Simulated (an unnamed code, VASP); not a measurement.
**TiSi2: VASP beside the unnamed code**

```
Ti Si
1.0
     1.76511   -6.75928    0.00000
     1.76511    6.75928    0.00000
     0.00000    0.00000    3.56517
Ti Si
2 4
Direct
  0.89665 0.10335 0.75000
  0.10335 0.89665 0.25000
  0.55884 0.44116 0.75000
  0.44116 0.55884 0.25000
  0.24981 0.75019 0.75000
  0.75019 0.24981 0.25000
```

Alike in both runs: functional LDA; k mesh 10 × 10 × 10; occupations gaussian, width 0.1 eV; no spin polarisation.

The unnamed code relaxed the structure, and its values are those at the end. VASP's run is a single point on that final structure, the one shown.

```csv
,VASP,unnamed code
version,VASP 6.6.1,unnamed code
potentials or method,"VASP PAW LDA potentials, release 64 (Ti_sv, Si)","scalar-relativistic, plane waves, PAW"
plane-wave cutoff (eV),500,420
valence electrons in the cell,40,40
```

|  | VASP | unnamed code | unnamed code less VASP |
| --- | --- | --- | --- |
| gap on the k mesh at the Fermi level (eV) | none | none | - |
| pressure (GPa) | -5.3 | -5.5 | -0.20 |

The unnamed code warns that its potentials were made for another functional, while VASP's fit it. LDA's correlation is that of Perdew and Zunger in VASP and of Perdew and Wang (1992) in the unnamed code. A gap of «none» marks a metal or a gap that the smearing closes. The unnamed code's warnings: stress scf threshold loose.

Run times:

- unnamed code: 22 s of wall time on 4 threads of an AMD EPYC 7R43 (Zen 3), started by `dft run input.yaml --threads 4 --pin off --max-ram 10240MiB --backend cpu --events-out ev --progress --plain --runs-dir out`.

Each time is that of a single run on a host shared with other jobs, which can slow it. The unnamed code's time covers its whole relaxation, of 4 steps. The unnamed code was a development build.
